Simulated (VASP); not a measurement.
# HfBe2Si2 (P6/mmm) in VASP: notebook

The runs below take HfBe2Si2 through single point, with PBE.

Program: VASP 6.6.1. These are calculated values, not measurements. Logs are shortened: lines on timing, memory, paths and dates and some standing lists are left out, and cuts for length are marked.

### 1 The cell of the first run

It takes space group P6/mmm (No. 191, hexagonal). Conventional cell: a = 4.493 Å, b = 4.493 Å, c = 4.277 Å, α = 90.00°, β = 90.00°, γ = 120.00°. Within 3.4 Å of Hf (site symmetry 6/mmm) lie 6 Be at 2.59 Å and 12 Si at 3.36 Å. Within 2.8 Å of Be (site symmetry -6m2) lie 2 Si at 2.14 Å and 3 Hf at 2.59 Å and 3 Be at 2.59 Å. Within 2.8 Å of Si (site symmetry -6m2) lie 2 Be at 2.14 Å and 3 Si at 2.59 Å.

The cell was generated, and may not be a known phase.

### 2 Single point, PBE

File INCAR:

```
  PREC = Accurate
  ENCUT = 520
  EDIFF = 1E-6
  ISMEAR = 0
  SIGMA = 0.1
  LREAL = F
  LASPH = T
  NELM = 80
  ALGO = Normal
  ISIF = 2
  LWAVE = F
  LCHARG = T
  GGA = PE
  LELF = T
  LVHAR = T
  NBANDS = 19
```

File KPOINTS:

```
Automatic mesh
0
Gamma
  6 6 4
```

File POSCAR:

```
HfBe2Si2
1.0
    4.4933430588      0.0000000033      0.0000000000
   -2.2466715322      3.8913492352      0.0000000000
    0.0000000000      0.0000000000      4.2767212409
Hf Be Si
1 2 2
Direct
    0.0000000000      0.0000000000      0.5000000000
    0.3333333333      0.6666666667      0.5000000000
    0.6666666667      0.3333333333      0.5000000000
    0.3333333333      0.6666666667      0.0000000000
    0.6666666667      0.3333333333      0.0000000000
```

Potentials or basis: VASP PAW PBE potentials, release 64 (Hf_pv, Be, Si).

Command:

```sh
cat potpaw_PBE.64/Hf_pv/POTCAR potpaw_PBE.64/Be/POTCAR potpaw_PBE.64/Si/POTCAR > POTCAR
mpirun -np 1 vasp_std > vasp.out
```

OUTCAR:

```text
PREC = Accurate
   ENCUT = 520
   EDIFF = 1E-6
   ISMEAR = 0
   LREAL = F
   LASPH = T
   NELM = 80
   ISIF = 2
   GGA = PE

 ion  position               nearest neighbor table
   1  0.000  0.000  0.500-   2 2.59   3 2.59   2 2.59   3 2.59   3 2.59   2 2.59   4 3.36   5 3.36
                             4 3.36   5 3.36   4 3.36   5 3.36   5 3.36   4 3.36   5 3.36   5 3.36
   2  0.333  0.667  0.500-   4 2.14   4 2.14   1 2.59   1 2.59   1 2.59
   3  0.667  0.333  0.500-   5 2.14   5 2.14   1 2.59   1 2.59   1 2.59
   4  0.333  0.667  0.000-   2 2.14   2 2.14   5 2.59   5 2.59   5 2.59   1 3.36   1 3.36   1 3.36
                             1 3.36   1 3.36   1 3.36
   5  0.667  0.333  0.000-   3 2.14   3 2.14   4 2.59   4 2.59   4 2.59   1 3.36   1 3.36   1 3.36
                             1 3.36   1 3.36   1 3.36

  LATTYP: Found a hexagonal cell.
 ALAT       =     4.4933430588
 C/A-ratio  =     0.9517905010

  Lattice vectors:

 A1 = (   4.4933430588,   0.0000000033,   0.0000000000)
 A2 = (  -2.2466715322,   3.8913492352,   0.0000000000)
 A3 = (   0.0000000000,   0.0000000000,   4.2767212409)

Analysis of symmetry for initial positions (statically):
=====================================================================
 Subroutine PRICEL returns:
 Original cell was already a primitive cell.

 Routine SETGRP: Setting up the symmetry group for a
 hexagonal supercell.

 Subroutine GETGRP returns: Found 24 space group operations
 (whereof 24 operations were pure point group operations)
 out of a pool of 24 trial point group operations.

The static configuration has the point symmetry D_6h.

Analysis of symmetry for dynamics (positions and initial velocities):
=====================================================================
 Subroutine PRICEL returns:
 Original cell was already a primitive cell.

 Routine SETGRP: Setting up the symmetry group for a
 hexagonal supercell.

 Subroutine GETGRP returns: Found 24 space group operations
 (whereof 24 operations were pure point group operations)
 out of a pool of 24 trial point group operations.

The dynamic configuration has the point symmetry D_6h.

 Subroutine INISYM returns: Found 24 space group operations
 (whereof 24 operations are pure point group operations),
 and found     1 'primitive' translations

----------------------------------------------------------------------------------------

                                     Primitive cell

[... 93 lines left out ...]
   LREAL  =      F    real-space projection
   EDIFFG = 0.1E-04   stopping-criterion for IOM
   NSW    =      0    number of steps for IOM
   IBRION =     -1    ionic relax: 0-MD 1-quasi-New 2-CG
   NFREE  =      0    steps in history (QN), initial steepest desc. (CG)
   ISIF   =      2    stress and relaxation
   ISYM   =      2    0-nonsym 1-usesym 2-fastsym
   POTIM  = 0.5000    time-step for ionic-motion
   TEBEG  =    0.0;   TEEND  =   0.0 temperature during run
   PSTRESS=    0.0 pullay stress
   NELECT =      22.0000    total number of electrons
   NUPDOWN=      -1.0000    fix difference up-down
   EMIN   =  10.00;   EMAX   =-10.00  energy-range for DOS
   EFERMI =   0.00;   METHOD = LEGACY
   ISMEAR =     0;   SIGMA  =   0.10  broadening in eV -4-tet -1-fermi 0-gaus
   EFERMI_NEDOS =   21; number of points for ismear=-14 and -15
   IALGO  =     38    algorithm
   IMIX   =      4    mixing-type and parameters
     AMIX     =   0.40;   BMIX     =  1.00
     AMIX_MAG =   1.60;   BMIX_MAG =  1.00
  volume/ion in A,a.u.               =      14.96       100.93
  Fermi-wavevector in a.u.,A,eV,Ry     =   1.088818  2.057569 16.130056  1.185526
  Thomas-Fermi vector in A             =   2.225008
   LORBIT       =      0    0 simple, 1 ext, 2 COOP (PROOUT), +10 PAW based schemes
   GGA     = PE    functional components
   LHFCALC =     F    Hartree Fock is set to
   AEXX    =    0.0000 exact exchange contribution
   IVDW    =     0    specifies the selected vdW correction
   LEPSILON=     F    determine dielectric tensor
   LRPA    =     F    only Hartree local field effects (RPA)
 non-spin polarized calculation
 Gauss-broadening in eV      SIGMA  =   0.10
  energy-cutoff  :      520.00
  volume of cell :       74.78
 maximum number of plane-waves:      2061
 NGX is ok and might be reduce to    36

 number of electron      21.9999999 magnetization

 Free energy of the ion-electron system (eV)
  ---------------------------------------------------
  ext. energy  EPLUGINS =         0.00000000
  ---------------------------------------------------
  free energy    TOTEN  =       -25.51248472 eV

  energy without entropy =      -25.48943784  energy(sigma->0) =      -25.50096128

 E-fermi :   6.6024     XC(G=0): -10.5765

 val. band max:        6.5823275842   @ k =   0.3333   0.3333   0.2500
 cond. band min:       6.6126392159   @ k =   0.3333   0.1667   0.5000
 fundamental gap:      0.0303116316
 Fermi energy:         6.6023512426

 k-point     1 :       0.0000    0.0000    0.0000
  band No.  band energies     occupation
      1     -24.9613      2.00000
      2     -24.7467      2.00000
      3     -24.7467      2.00000
      4      -5.0586      2.00000
      5       1.9179      2.00000
      6       2.2277      2.00000
[... 439 lines left out ...]
      6       1.0938      2.00000
[... 11 lines left out ...]
     18      11.6559      0.00000
     19      11.6559      0.00000

------------------------ aborting loop because EDIFF is reached ----------------------------------------

  FORCE on cell =-STRESS in cart. coord.  units (eV):
  Direction    XX          YY          ZZ          XY          YZ          ZX
  --------------------------------------------------------------------------------------
  -------------------------------------------------------------------------------------
  Total        0.0279205      0.0279205     -0.0306175      0.0000000      0.0000000     -0.0000000
  in kB        0.5982093      0.5982093     -0.6559944      0.0000000      0.0000000     -0.0000000
  external PRESSURE =       0.1801414 kB  Pullay stress =       0.0000000 kB

 VOLUME and BASIS-vectors are now :
 -----------------------------------------------------------------------------
  energy-cutoff  :      520.00
  volume of cell :       74.78
      direct lattice vectors                 reciprocal lattice vectors
     4.493343059  0.000000003  0.000000000     0.222551447  0.128490138  0.000000000
    -2.246671532  3.891349235  0.000000000    -0.000000000  0.256980276  0.000000000
     0.000000000  0.000000000  4.276721241     0.000000000  0.000000000  0.233823984

 POSITION                                       TOTAL-FORCE (eV/Angst)
 -----------------------------------------------------------------------------------
      0.00000      0.00000      2.13836        -0.000000     -0.000000      0.000000
     -0.00000      2.59423      2.13836        -0.000000      0.000000      0.000000
      2.24667      1.29712      2.13836         0.000000     -0.000000      0.000000
     -0.00000      2.59423      0.00000         0.000000      0.000000      0.000000
      2.24667      1.29712      0.00000        -0.000000     -0.000000     -0.000000
 -----------------------------------------------------------------------------------
    total drift:                                0.000000     -0.000000     -0.000000

  FREE ENERGIE OF THE ION-ELECTRON SYSTEM (eV)
  ---------------------------------------------------
  free  energy   TOTEN  =       -25.5124847237 eV

  energy  without entropy=      -25.4894378416  energy(sigma->0) =      -25.50096128
```

OSZICAR:

```text
N       E                     dE             d eps       ncg     rms          rms(c)
DAV:   1     0.474322925961E+02    0.47432E+02   -0.10669E+04   798   0.103E+03
DAV:   2    -0.254564528783E+02   -0.72889E+02   -0.70614E+02  1022   0.206E+02
DAV:   3    -0.282782515816E+02   -0.28218E+01   -0.27633E+01  1065   0.310E+01
DAV:   4    -0.283126930297E+02   -0.34441E-01   -0.34321E-01  1014   0.395E+00
DAV:   5    -0.283130783991E+02   -0.38537E-03   -0.38527E-03  1037   0.438E-01    0.307E+01
DAV:   6    -0.256611857860E+02    0.26519E+01   -0.61579E+00   904   0.990E+00    0.213E+01
DAV:   7    -0.255309907235E+02    0.13020E+00   -0.14109E+00  1036   0.542E+00    0.706E+00
DAV:   8    -0.255131283967E+02    0.17862E-01   -0.14849E-01   914   0.170E+00    0.189E+00
DAV:   9    -0.255126806244E+02    0.44777E-03   -0.87077E-03  1016   0.491E-01    0.447E-01
DAV:  10    -0.255127060215E+02   -0.25397E-04   -0.31147E-03   943   0.223E-01    0.365E-01
DAV:  11    -0.255124816512E+02    0.22437E-03   -0.98964E-04   906   0.129E-01    0.198E-02
DAV:  12    -0.255124845197E+02   -0.28685E-05   -0.44553E-05   993   0.406E-02    0.169E-02
DAV:  13    -0.255124847237E+02   -0.20408E-06   -0.82900E-07   781   0.550E-03
   1 F= -.25512485E+02 E0= -.25500961E+02  d E =-.230469E-01
```

stdout:

```text
POSCAR found type information on POSCAR HfBeSi
 POSCAR found :  3 types and       5 ions
 scaLAPACK will be used
 LDA part: xc-table for (Slater+PW92), standard interpolation
 POSCAR, INCAR and KPOINTS ok, starting setup
 FFT: planning ... GRIDC
 FFT: planning ... GRID_SOFT
 FFT: planning ... GRID
 WAVECAR not read
 entering main loop
```

Run time: 39 s. Hardware: 1 thread of Intel Xeon 8259CL, shared host; peak memory 0.21 GiB.

Results:

```
Free energy            : -25.5125 eV
Pressure               : 0.0 GPa
Band gap on the k mesh : zero (bands 11 and 12 overlap by 1.84 eV)
```

Levels at points of the mesh, in eV from the Fermi level:
| k point | band 8 | band 9 | band 10 | band 11 | band 12 | band 13 | band 14 | band 15 |
| --- | --- | --- | --- | --- | --- | --- | --- | --- |
| (0.00, 0.00, 0.00) | -3.94 | -3.42 | -0.08 | -0.04 | -0.04 | 0.85 | 0.91 | 0.91 |
| (0.50, 0.00, 0.00) | -3.39 | -2.28 | -1.81 | -0.48 | 0.16 | 0.56 | 1.00 | 2.36 |
| (0.00, 0.00, 0.50) | -2.85 | -2.31 | -2.31 | -1.12 | -1.12 | -0.64 | 1.55 | 3.05 |
| (0.50, 0.00, 0.50) | -3.92 | -1.62 | -1.38 | -1.13 | 0.50 | 1.94 | 2.36 | 2.62 |

Caveat: the k points lie up to 0.37 Å⁻¹ apart, too coarse for converged energies and pressures of a metal; spin-orbit coupling is left out, which moves the levels of the heavy elements.

### 3 Single point, PBE

This run uses another cell than the first one, of 15.47 Å³/atom.

File INCAR:

```
SYSTEM = HfBe2Si2
PREC = Accurate
ENCUT = 520
EDIFF = 1E-6
ISMEAR = 0
SIGMA = 0.1
LREAL = .False.
LASPH = .True.
NELM = 60
ALGO = Normal
ISIF = 2
LWAVE = .False.
LCHARG = .True.
GGA = PE
LELF = .True.
LVHAR = .True.
NBANDS = 19
```

File KPOINTS:

```
regular mesh
0
Gamma
  6 6 4
  0 0 0
```

File POSCAR:

```
HfBe2Si2
1.0
    3.9910483100      0.0000000000      0.0000000000
   -1.9955241600      3.4563492300      0.0000000000
    0.0000000000      0.0000000000      5.6079508800
Hf Be Si
1 2 2
Direct
    0.0000000000      0.0000000000      0.5000000000
    0.3333333300      0.6666666700      0.5000000000
    0.6666666700      0.3333333300      0.5000000000
    0.3333333300      0.6666666700      0.0000000000
    0.6666666700      0.3333333300      0.0000000000
```

Potentials or basis: VASP PAW PBE potentials, release 64 (Hf_pv, Be, Si).

Command:

```sh
cat potpaw_PBE.64/Hf_pv/POTCAR potpaw_PBE.64/Be/POTCAR potpaw_PBE.64/Si/POTCAR > POTCAR
mpirun -np 1 vasp_std > vasp.out
```

It took 43 s on 1 thread of Intel Xeon 8259CL, shared host; peak memory 0.2 GiB.

The run converged. Its results:

| Item | Value |
| --- | --- |
| Free energy | -24.0417 eV |
| Pressure | 9.5 GPa |
| Band gap on the k mesh | zero (bands 11 and 12 overlap by 1.16 eV) |

Stress tensor (GPa, compression positive):
```
16.82  0.00  0.00
 0.00 16.82  0.00
 0.00  0.00 -5.13
```

Levels at points of the mesh, in eV from the Fermi level:
| k point | band 8 | band 9 | band 10 | band 11 | band 12 | band 13 | band 14 | band 15 |
| --- | --- | --- | --- | --- | --- | --- | --- | --- |
| (0.00, 0.00, 0.00) | -3.56 | -1.67 | -1.67 | -0.32 | 1.32 | 1.56 | 1.56 | 1.62 |
| (0.50, 0.00, 0.00) | -3.72 | -2.77 | -1.72 | -1.43 | 0.53 | 0.63 | 0.72 | 0.96 |
| (0.00, 0.00, 0.50) | -2.27 | -2.27 | -2.14 | -0.38 | -0.31 | 0.47 | 0.47 | 2.95 |
| (0.50, 0.00, 0.50) | -3.74 | -1.04 | -0.53 | -0.28 | -0.24 | 0.07 | 0.97 | 1.44 |

Caveat: the stress differs along the axes, from -5 to 17 GPa; spin-orbit coupling is left out, which moves the levels of the heavy elements.

The gap in the log of VASP goes by the Fermi energy; the results here count the filled bands.